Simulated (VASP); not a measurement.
# Ta3W2N3 (an interface model) in VASP: single point with PBE

Aim: the single point of Ta3W2N3 (an interface model) with PBE.

All numbers are computed with VASP 6.6.1; they aren't measurements. Logs are shortened: lines on timing, memory, paths and dates and some standing lists are left out, and cuts for length are marked.

## (1) The cell of the first run

The cell holds layers of an interface, 16 atoms: a = 3.123 Å, b = 3.123 Å, c = 30.301 Å, α = 90.00°, β = 90.00°, γ = 90.00°.

## (2) Single point, PBE

Contents of INCAR:

```
ALGO     = Normal         # electronic algorithm
DIPOL    = 0.5 0.5 0.466
EDIFF    = 1E-6           # SCF threshold, eV
ENCUT    = 520            # plane-wave cutoff, eV
GGA      = PE             # functional
GGA_COMPAT= F            
IDIPOL   = 3            
ISIF     = 2              # what is computed and relaxed
ISMEAR   = 1              # smearing method
LASPH    = T              # aspherical terms in the spheres
LCHARG   = T              # write CHGCAR
LDIPOL   = T            
LELF     = T              # ELF
LREAL    = F              # projectors in reciprocal space
LVACPOTAV= T            
LVHAR    = T            
LWAVE    = F              # write WAVECAR
NBANDS   = 90             # bands
NELM     = 120            # most SCF steps
NELMDL   = -8           
PREC     = Accurate       # precision mode
SIGMA    = 0.1            # smearing width, eV
```

Contents of KPOINTS:

```
k-points
0
Gamma
  8 8 1
```

Contents of POSCAR:

```
Ta3W2N3
1.0
    3.1228099925      0.0000000000      0.0000000000
    0.0000000000      3.1228099925      0.0000000000
    0.0000000000      0.0000000000     30.3010716380
Ta N W
6 6 4
Direct
    0.0000000000      0.0000000000      0.1980127987
    0.5000000000      0.5000000000      0.2742758953
    1.0000000000      1.0000000000      0.3415751394
    0.5000000000      0.5000000000      0.4248866733
    1.0000000000      1.0000000000      0.4899306120
    0.5000000000      0.5000000000      0.5749937653
    0.5000000000      0.5000000000      0.1980127987
    0.0000000000      1.0000000000      0.2653656464
    0.5000000000      0.5000000000      0.3507009932
    0.0000000000      1.0000000000      0.4140037029
    0.5000000000      0.5000000000      0.5002180610
    0.0000000000      0.0000000000      0.5637166038
    0.0000000000      0.0000000000      0.6357938817
    0.5000000000      0.5000000000      0.6872062020
    1.0000000000      0.0000000000      0.7423668991
    0.5000000000      0.5000000000      0.7905387615
```

Potentials or basis: VASP PAW PBE potentials, release 64 (Ta_pv, N, W_sv).

Launch:

```console
> cat potpaw_PBE.64/Ta_pv/POTCAR potpaw_PBE.64/N/POTCAR potpaw_PBE.64/W_sv/POTCAR > POTCAR
> mpirun -np 1 vasp_std > vasp.out
```

OUTCAR:

```text
EDIFF = 1E-6
   ENCUT = 520
   GGA = PE
   ISIF = 2
   ISMEAR = 1
   LASPH = T
   LREAL = F
   NELM = 120
   NELMDL = -8
   PREC = Accurate

 ion  position               nearest neighbor table
   1  0.000  0.000  0.198-   8 2.04   7 2.21   7 2.21   7 2.21   7 2.21   2 3.20   2 3.20   2 3.20
                             2 3.20
   2  0.500  0.500  0.274-   8 2.22   8 2.22   8 2.22   8 2.22   7 2.31   9 2.32   3 3.01   3 3.01
                             3 3.01   3 3.01   1 3.20   1 3.20   1 3.20   1 3.20
   3  0.000  0.000  0.342-  10 2.19   9 2.23   9 2.23   9 2.23   9 2.23   8 2.31   2 3.01   2 3.01
                             2 3.01   2 3.01   4 3.35   4 3.35   4 3.35   4 3.35
   4  0.500  0.500  0.425-  10 2.23  10 2.23  10 2.23  10 2.23   9 2.25  11 2.28   5 2.96   5 2.96
                             5 2.96   5 2.96   3 3.35   3 3.35   3 3.35   3 3.35
   5  0.000  0.000  0.490-  11 2.23  11 2.23  11 2.23  11 2.23  12 2.24  10 2.30   4 2.96   4 2.96
                             4 2.96   4 2.96   6 3.39   6 3.39   6 3.39   6 3.39
   6  0.500  0.500  0.575-  12 2.23  12 2.23  12 2.23  12 2.23  11 2.27  13 2.88  13 2.88  13 2.88
                            13 2.88   5 3.39   5 3.39   5 3.39   5 3.39  14 3.40
   7  0.500  0.500  0.198-   1 2.21   1 2.21   1 2.21   1 2.21   2 2.31
   8  0.000  0.000  0.265-   1 2.04   2 2.22   2 2.22   2 2.22   2 2.22   3 2.31
   9  0.500  0.500  0.351-   3 2.23   3 2.23   3 2.23   3 2.23   4 2.25   2 2.32
  10  0.000  0.000  0.414-   3 2.19   4 2.23   4 2.23   4 2.23   4 2.23   5 2.30
  11  0.500  0.500  0.500-   5 2.23   5 2.23   5 2.23   5 2.23   6 2.27   4 2.28
  12  0.000  0.000  0.564-  13 2.18   6 2.23   6 2.23   6 2.23   6 2.23   5 2.24
  13  0.000  0.000  0.636-  12 2.18  14 2.70  14 2.70  14 2.70  14 2.70   6 2.88   6 2.88   6 2.88
                             6 2.88  15 3.23
  14  0.500  0.500  0.687-  13 2.70  13 2.70  13 2.70  13 2.70  15 2.77  15 2.77  15 2.77  15 2.77
                            16 3.13   6 3.40
  15  0.000  0.000  0.742-  16 2.65  16 2.65  16 2.65  16 2.65  14 2.77  14 2.77  14 2.77  14 2.77
                            13 3.23
  16  0.500  0.500  0.791-  15 2.65  15 2.65  15 2.65  15 2.65  14 3.13

  LATTYP: Found a simple tetragonal cell.
 ALAT       =     3.1228099925
 C/A-ratio  =     9.7031429100

  Lattice vectors:

 A1 = (   3.1228099925,   0.0000000000,   0.0000000000)
 A2 = (   0.0000000000,   3.1228099925,   0.0000000000)
 A3 = (   0.0000000000,   0.0000000000,  30.3010716380)

Analysis of symmetry for initial positions (statically):
=====================================================================
 Subroutine PRICEL returns:
 Original cell was already a primitive cell.

 Routine SETGRP: Setting up the symmetry group for a
 simple tetragonal supercell.

 Subroutine GETGRP returns: Found  8 space group operations
 (whereof  8 operations were pure point group operations)
 out of a pool of 16 trial point group operations.

The static configuration has the point symmetry C_4v.

Analysis of symmetry for dynamics (positions and initial velocities):
=====================================================================
 Subroutine PRICEL returns:
 Original cell was already a primitive cell.

 Routine SETGRP: Setting up the symmetry group for a
 simple tetragonal supercell.

 Subroutine GETGRP returns: Found  8 space group operations
 (whereof  8 operations were pure point group operations)
 out of a pool of 16 trial point group operations.

The dynamic configuration has the point symmetry C_4v.

 Subroutine INISYM returns: Found  8 space group operations
 (whereof  8 operations are pure point group operations),
 and found     1 'primitive' translations

----------------------------------------------------------------------------------------

                                     Primitive cell

  volume of cell :     295.4943

  direct lattice vectors                    reciprocal lattice vectors
     3.122809993  0.000000000  0.000000000     0.320224414  0.000000000  0.000000000
     0.000000000  3.122809993  0.000000000     0.000000000  0.320224414  0.000000000
     0.000000000  0.000000000 30.301071638     0.000000000  0.000000000  0.033002133

  length of vectors
     3.122809993  3.122809993 30.301071638     0.320224414  0.320224414  0.033002133

  position of ions in fractional coordinates (direct lattice)
     0.000000000  0.000000000  0.198012799
     0.500000000  0.500000000  0.274275895
     0.000000000  0.000000000  0.341575139
     0.500000000  0.500000000  0.424886673
     0.000000000  0.000000000  0.489930612
[... 50 lines left out ...]
     0.000000000  0.000000000  0.000000000

 Subroutine IBZKPT returns following result:
 ===========================================

 Found     15 irreducible k-points:

 Following reciprocal coordinates:
            Coordinates               Weight
  0.000000  0.000000  0.000000      1.000000
  0.125000  0.000000  0.000000      4.000000
  0.250000  0.000000  0.000000      4.000000
  0.375000  0.000000  0.000000      4.000000
  0.500000  0.000000  0.000000      2.000000
  0.125000  0.125000  0.000000      4.000000
  0.250000  0.125000  0.000000      8.000000
  0.375000  0.125000  0.000000      8.000000
  0.500000  0.125000  0.000000      4.000000
  0.250000  0.250000  0.000000      4.000000
  0.375000  0.250000  0.000000      8.000000
  0.500000  0.250000  0.000000      4.000000
  0.375000  0.375000  0.000000      4.000000
  0.500000  0.375000  0.000000      4.000000
  0.500000  0.500000  0.000000      1.000000
   k-points           NKPTS =     15   k-points in BZ     NKDIM =     15   number of bands    NBANDS=     90
   number of dos      NEDOS =    301   number of ions     NIONS =     16
   total plane-waves  NPLWV = 138240
   dimension x,y,z NGX =    24 NGY =   24 NGZ =  240
   dimension x,y,z NGXF=    48 NGYF=   48 NGZF=  480
   ions per type =               6   6   4
   NGX,Y,Z   is equivalent  to a cutoff of  12.78, 12.78, 13.17 a.u.
   NGXF,Y,Z  is equivalent  to a cutoff of  25.55, 25.55, 26.34 a.u.
 SYSTEM =  unknown system
   PREC   = accura    normal or accurate (medium, high low for compatibility)
   ISTART =      0    job   : 0-new  1-cont  2-samecut
   ICHARG =      2    charge: 1-file 2-atom 10-const
   ISPIN  =      1    spin polarized calculation?
   LNONCOLLINEAR =      F non collinear calculations
   LSORBIT =      F    spin-orbit coupling
   LASPH  =      T    aspherical Exc in radial PAW
   ENCUT  =  520.0 eV  38.22 Ry    6.18 a.u.   5.81  5.81 56.34*2*pi/ulx,y,z
   NELM   =    120;   NELMIN=  2; NELMDL= -8     # of ELM steps
   EDIFF  = 0.1E-05   stopping-criterion for ELM
   LREAL  =      F    real-space projection
   EDIFFG = 0.1E-04   stopping-criterion for IOM
   NSW    =      0    number of steps for IOM
   IBRION =     -1    ionic relax: 0-MD 1-quasi-New 2-CG
   NFREE  =      0    steps in history (QN), initial steepest desc. (CG)
   ISIF   =      2    stress and relaxation
   ISYM   =      2    0-nonsym 1-usesym 2-fastsym
   POTIM  = 0.5000    time-step for ionic-motion
   TEBEG  =    0.0;   TEEND  =   0.0 temperature during run
   PSTRESS=    0.0 pullay stress
   NELECT =     152.0000    total number of electrons
   NUPDOWN=      -1.0000    fix difference up-down
   EMIN   =  10.00;   EMAX   =-10.00  energy-range for DOS
   EFERMI =   0.00;   METHOD = LEGACY
   ISMEAR =     1;   SIGMA  =   0.10  broadening in eV -4-tet -1-fermi 0-gaus
   EFERMI_NEDOS =   21; number of points for ismear=-14 and -15
   IALGO  =     38    algorithm
   IMIX   =      4    mixing-type and parameters
     AMIX     =   0.40;   BMIX     =  1.00
     AMIX_MAG =   1.60;   BMIX_MAG =  1.00
  volume/ion in A,a.u.               =      18.47       124.63
  Fermi-wavevector in a.u.,A,eV,Ry     =   1.311716  2.478783 23.410152  1.720598
  Thomas-Fermi vector in A             =   2.442158
   LORBIT       =      0    0 simple, 1 ext, 2 COOP (PROOUT), +10 PAW based schemes
   GGA     = PE    functional components
   LHFCALC =     F    Hartree Fock is set to
   AEXX    =    0.0000 exact exchange contribution
   IVDW    =     0    specifies the selected vdW correction
   LEPSILON=     F    determine dielectric tensor
   LRPA    =     F    only Hartree local field effects (RPA)
 non-spin polarized calculation
 Methfessel and Paxton  Order N= 1 SIGMA  =   0.10
  energy-cutoff  :      520.00
  volume of cell :      295.49
 maximum number of plane-waves:      8032
 NGX is ok and might be reduce to    24
   NGX = 11   NGY = 11   NGZ =113

 dipolmoment           0.000000      0.000000     -0.007174 electrons x Angstroem

 number of electron     152.0000006 magnetization

 dipolmoment           0.000000      0.000000      0.028289 electrons x Angstroem

 Free energy of the ion-electron system (eV)
  ---------------------------------------------------
  ext. energy  EPLUGINS =         0.00000000
  ---------------------------------------------------
  free energy    TOTEN  =      -179.99351154 eV

  energy without entropy =     -179.99430696  energy(sigma->0) =     -179.99377668

 E-fermi :   5.1544     XC(G=0):  -9.5674

 val. band max:        5.1403262710   @ k =   0.2500   0.0000   0.0000
 cond. band min:       5.1704436673   @ k =   0.1250   0.1250   0.0000
 fundamental gap:      0.0301173963
 Fermi energy:         5.1543669590

 k-point     1 :       0.0000    0.0000    0.0000
  band No.  band energies     occupation
      1     -68.8042      2.00000
      2     -68.6506      2.00000
      3     -68.5968      2.00000
      4     -68.4674      2.00000
      5     -33.3458      2.00000
      6     -33.1641      2.00000
[... 1354 lines left out ...]
     87       8.6259      0.00000
     88       8.6574      0.00000
 [bands above 88 left out]

------------------------ aborting loop because EDIFF is reached ----------------------------------------

  FORCE on cell =-STRESS in cart. coord.  units (eV):
  Direction    XX          YY          ZZ          XY          YZ          ZX
  --------------------------------------------------------------------------------------
  -------------------------------------------------------------------------------------
  Total       -8.6990534     -8.6990534      0.8421563      0.0000000      0.0000000      0.0000000
  in kB      -47.1664805    -47.1664805      4.5661922      0.0000000      0.0000000      0.0000000
  external PRESSURE =     -29.9222563 kB  Pullay stress =       0.0000000 kB

 VOLUME and BASIS-vectors are now :
 -----------------------------------------------------------------------------
  energy-cutoff  :      520.00
  volume of cell :      295.49
      direct lattice vectors                 reciprocal lattice vectors
     3.122809993  0.000000000  0.000000000     0.320224414  0.000000000  0.000000000
     0.000000000  3.122809993  0.000000000     0.000000000  0.320224414  0.000000000
     0.000000000  0.000000000 30.301071638     0.000000000  0.000000000  0.033002133

 POSITION                                       TOTAL-FORCE (eV/Angst)
 -----------------------------------------------------------------------------------
      0.00000      0.00000      6.00000        -0.000000     -0.000000      0.494037
      1.56140      1.56140      8.31085        -0.000000     -0.000000     -0.000290
      0.00000      0.00000     10.35009        -0.000000     -0.000000      0.003599
      1.56140      1.56140     12.87452        -0.000000     -0.000000      0.017128
      0.00000      0.00000     14.84542         0.000000     -0.000000      0.013308
      1.56140      1.56140     17.42293        -0.000000     -0.000000      0.034830
[... 8 lines left out ...]
      0.00000      0.00000     22.49451        -0.000000     -0.000000     -0.011695
      1.56140      1.56140     23.95417        -0.000000      0.000000      0.055492
 -----------------------------------------------------------------------------------
    total drift:                                0.000000     -0.000000      0.004319

  FREE ENERGIE OF THE ION-ELECTRON SYSTEM (eV)
  ---------------------------------------------------
  free  energy   TOTEN  =      -179.9935115449 eV

  energy  without entropy=     -179.9943069626  energy(sigma->0) =     -179.99377668
```

It took 45 min on 1 thread of Oxide Virtual Turin-like, shared host; peak memory 0.54 GiB.

Results:

| Quantity | Value |
| --- | --- |
| Free energy | -179.9935 eV |
| Largest force | 0.543 eV/Å |
| Band gap on the k mesh | zero (bands 76 and 77 overlap by 1.29 eV) |

Forces on the atoms (eV/Å):
```
Ta   0.000  0.000  0.494
Ta   0.000  0.000  0.000
Ta   0.000  0.000  0.004
Ta   0.000  0.000  0.017
Ta   0.000  0.000  0.013
Ta   0.000  0.000  0.035
N    0.000  0.000 -0.543
N    0.000  0.000  0.019
N    0.000  0.000 -0.030
N    0.000  0.000 -0.015
N    0.000  0.000 -0.027
N    0.000  0.000 -0.021
W    0.000  0.000  0.010
W    0.000  0.000  0.000
W    0.000  0.000 -0.012
W    0.000  0.000  0.055
```

Caveat: spin-orbit coupling is left out, which moves the levels of the heavy elements.

The gap in the log of VASP goes by the Fermi energy; the results here count the filled bands.